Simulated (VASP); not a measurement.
# Rb2Si (I4/mmm) in VASP: single point with PBE

Aim: the single point of Rb2Si with PBE.

All numbers are computed with VASP 6.6.1; they aren't measurements. Logs are shortened: lines on timing, memory, paths and dates and some standing lists are left out, and cuts for length are marked.

### Step 1. The cell of the first run

The structure is tetragonal, space group I4/mmm (No. 139). The conventional cell has a = 4.169 Å, b = 4.169 Å, c = 16.759 Å, α = 90.00°, β = 90.00°, γ = 90.00°. Rb (site symmetry 4mm) has 4 Si at 3.58 Å and 5 Rb at 4.07 to 4.17 Å within 4.7 Å. Within 4.7 Å of Si (site symmetry 4/mmm) lie 8 Rb at 3.58 Å and 4 Si at 4.17 Å.

### Step 2. Single point, PBE

The input, INCAR:

```
SYSTEM = Rb2Si
ALGO = Normal
EDIFF = 1E-6
ENCUT = 500
GGA = PE
GGA_COMPAT = .False.
ISIF = 2
ISMEAR = 0
LASPH = .True.
LCHARG = .False.
LREAL = .False.
LWAVE = .False.
NBANDS = 18
NELM = 120
PREC = Accurate
SIGMA = 0.1
```

The input, KPOINTS:

```
k-points
0
Gamma
  16 16 16
  0 0 0
```

The input, POSCAR:

```
Rb2Si
1.0
   -2.0843815745      2.0843815745      8.3795752339
    2.0843815745     -2.0843815745      8.3795752339
    2.0843815745      2.0843815745     -8.3795752339
Rb Si
2 1
Direct
    0.6215548956      0.6215548956      0.0000000000
    0.3784451044      0.3784451044      0.0000000000
    0.0000000000      0.0000000000      0.0000000000
```

Potentials or basis: VASP PAW PBE potentials, release 64 (Rb_sv, Si).

The run is started by

```console
cat potpaw_PBE.64/Rb_sv/POTCAR potpaw_PBE.64/Si/POTCAR > POTCAR
mpirun -np 1 vasp_std > vasp.out
```

OUTCAR:

```text
SYSTEM = Rb2Si
   EDIFF = 1E-6
   ENCUT = 500
   GGA = PE
   ISIF = 2
   ISMEAR = 0
   LASPH = .True.
   LREAL = .False.
   NELM = 120
   PREC = Accurate

 ion  position               nearest neighbor table
   1  0.622  0.622  0.000-   3 3.58   3 3.58   3 3.58   3 3.58   2 4.07   2 5.22   2 5.22   2 5.22
                             2 5.22
   2  0.378  0.378  0.000-   3 3.58   3 3.58   3 3.58   3 3.58   1 4.07   1 5.22   1 5.22   1 5.22
                             1 5.22
   3  0.000  0.000  0.000-   1 3.58   1 3.58   1 3.58   2 3.58   1 3.58   2 3.58   2 3.58   2 3.58

  LATTYP: Found a body centered tetragonal cell.
 ALAT       =     4.1687631490
 C/A-ratio  =     4.0201733389

  Lattice vectors:

 A1 = (  -2.0843815745,   2.0843815745,   8.3795752339)
 A2 = (   2.0843815745,  -2.0843815745,   8.3795752339)
 A3 = (   2.0843815745,   2.0843815745,  -8.3795752339)

Analysis of symmetry for initial positions (statically):
=====================================================================
 Subroutine PRICEL returns:
 Original cell was already a primitive cell.

 Routine SETGRP: Setting up the symmetry group for a
 body centered tetragonal supercell.

 Subroutine GETGRP returns: Found 16 space group operations
 (whereof 16 operations were pure point group operations)
 out of a pool of 16 trial point group operations.

The static configuration has the point symmetry D_4h.

Analysis of symmetry for dynamics (positions and initial velocities):
=====================================================================
 Subroutine PRICEL returns:
 Original cell was already a primitive cell.

 Routine SETGRP: Setting up the symmetry group for a
 body centered tetragonal supercell.

 Subroutine GETGRP returns: Found 16 space group operations
 (whereof 16 operations were pure point group operations)
 out of a pool of 16 trial point group operations.

The dynamic configuration has the point symmetry D_4h.

 Subroutine INISYM returns: Found 16 space group operations
 (whereof 16 operations are pure point group operations),
 and found     1 'primitive' translations

----------------------------------------------------------------------------------------

                                     Primitive cell

  volume of cell :     145.6252

  direct lattice vectors                    reciprocal lattice vectors
    -2.084381575  2.084381575  8.379575234     0.000000000  0.239879303  0.059668896
     2.084381575 -2.084381575  8.379575234     0.239879303  0.000000000  0.059668896
     2.084381575  2.084381575 -8.379575234     0.239879303  0.239879303  0.000000000

[... 83 lines left out ...]
   ENCUT  =  500.0 eV  36.75 Ry    6.06 a.u.  16.20 16.20 16.20*2*pi/ulx,y,z
   NELM   =    120;   NELMIN=  2; NELMDL= -5     # of ELM steps
   EDIFF  = 0.1E-05   stopping-criterion for ELM
   LREAL  =      F    real-space projection
   EDIFFG = 0.1E-04   stopping-criterion for IOM
   NSW    =      0    number of steps for IOM
   IBRION =     -1    ionic relax: 0-MD 1-quasi-New 2-CG
   NFREE  =      0    steps in history (QN), initial steepest desc. (CG)
   ISIF   =      2    stress and relaxation
   ISYM   =      2    0-nonsym 1-usesym 2-fastsym
   POTIM  = 0.5000    time-step for ionic-motion
   TEBEG  =    0.0;   TEEND  =   0.0 temperature during run
   PSTRESS=    0.0 pullay stress
   NELECT =      22.0000    total number of electrons
   NUPDOWN=      -1.0000    fix difference up-down
   EMIN   =  10.00;   EMAX   =-10.00  energy-range for DOS
   EFERMI =   0.00;   METHOD = LEGACY
   ISMEAR =     0;   SIGMA  =   0.10  broadening in eV -4-tet -1-fermi 0-gaus
   EFERMI_NEDOS =   21; number of points for ismear=-14 and -15
   IALGO  =     38    algorithm
   IMIX   =      4    mixing-type and parameters
     AMIX     =   0.40;   BMIX     =  1.00
     AMIX_MAG =   1.60;   BMIX_MAG =  1.00
  volume/ion in A,a.u.               =      48.54       327.58
  Fermi-wavevector in a.u.,A,eV,Ry     =   0.871907  1.647666 10.343449  0.760222
  Thomas-Fermi vector in A             =   1.991081
   LORBIT       =      0    0 simple, 1 ext, 2 COOP (PROOUT), +10 PAW based schemes
   GGA     = PE    functional components
   LHFCALC =     F    Hartree Fock is set to
   AEXX    =    0.0000 exact exchange contribution
   IVDW    =     0    specifies the selected vdW correction
   LEPSILON=     F    determine dielectric tensor
   LRPA    =     F    only Hartree local field effects (RPA)
 non-spin polarized calculation
 Gauss-broadening in eV      SIGMA  =   0.10
  energy-cutoff  :      500.00
  volume of cell :      145.63
 maximum number of plane-waves:      3728
 NGX is ok and might be reduce to    70

 number of electron      22.0000000 magnetization

 Free energy of the ion-electron system (eV)
  ---------------------------------------------------
  ext. energy  EPLUGINS =         0.00000000
  ---------------------------------------------------
  free energy    TOTEN  =        -5.84444545 eV

  energy without entropy =       -5.82661788  energy(sigma->0) =       -5.83553167

 E-fermi :   0.8708     XC(G=0):  -6.8267

 val. band max:        0.8682448631   @ k =  -0.4375   0.1875  -0.0000
 cond. band min:       0.8712849196   @ k =  -0.3125  -0.3750   0.0625
 fundamental gap:      0.0030400565
 Fermi energy:         0.8708073552

 k-point     1 :       0.0000    0.0000    0.0000
  band No.  band energies     occupation
      1     -26.8271      2.00000
      2     -26.8143      2.00000
      3     -11.1709      2.00000
      4     -10.8916      2.00000
      5     -10.7992      2.00000
      6     -10.7992      2.00000
[... 481 lines left out ...]
      5     -10.8151      2.00000
      6     -10.8099      2.00000
[... 10 lines left out ...]
     17       4.9419      0.00000
     18       6.3337      0.00000

 [... further k-points ...]
[... 5 lines left out ...]
  --------------------------------------------------------------------------------------
  -------------------------------------------------------------------------------------
  Total        0.0175550      0.0175550      0.0454285      0.0000000      0.0000000      0.0000000
  in kB        0.1931415      0.1931415      0.4998071      0.0000000      0.0000000      0.0000000
  external PRESSURE =       0.2953634 kB  Pullay stress =       0.0000000 kB

 VOLUME and BASIS-vectors are now :
 -----------------------------------------------------------------------------
  energy-cutoff  :      500.00
  volume of cell :      145.63
      direct lattice vectors                 reciprocal lattice vectors
    -2.084381575  2.084381575  8.379575234     0.000000000  0.239879303  0.059668896
     2.084381575 -2.084381575  8.379575234     0.239879303  0.000000000  0.059668896
     2.084381575  2.084381575 -8.379575234     0.239879303  0.239879303  0.000000000

 POSITION                                       TOTAL-FORCE (eV/Angst)
 -----------------------------------------------------------------------------------
      0.00000      0.00000     10.41673        -0.000000     -0.000000      0.001105
      0.00000      0.00000      6.34242         0.000000      0.000000     -0.001105
      0.00000      0.00000      0.00000        -0.000000     -0.000000      0.000000
 -----------------------------------------------------------------------------------
    total drift:                               -0.000000     -0.000000      0.000000

  FREE ENERGIE OF THE ION-ELECTRON SYSTEM (eV)
  ---------------------------------------------------
  free  energy   TOTEN  =        -5.8444454500 eV

  energy  without entropy=       -5.8266178832  energy(sigma->0) =       -5.83553167
```

Wall time 71 min (1 thread of Oxide Virtual Turin-like, shared host); peak memory 1.2 GiB.

Results:

```
Free energy            : -5.8444 eV
Pressure               : 0.0 GPa
Band gap on the k mesh : zero (bands 11 and 12 overlap by 1.16 eV)
```
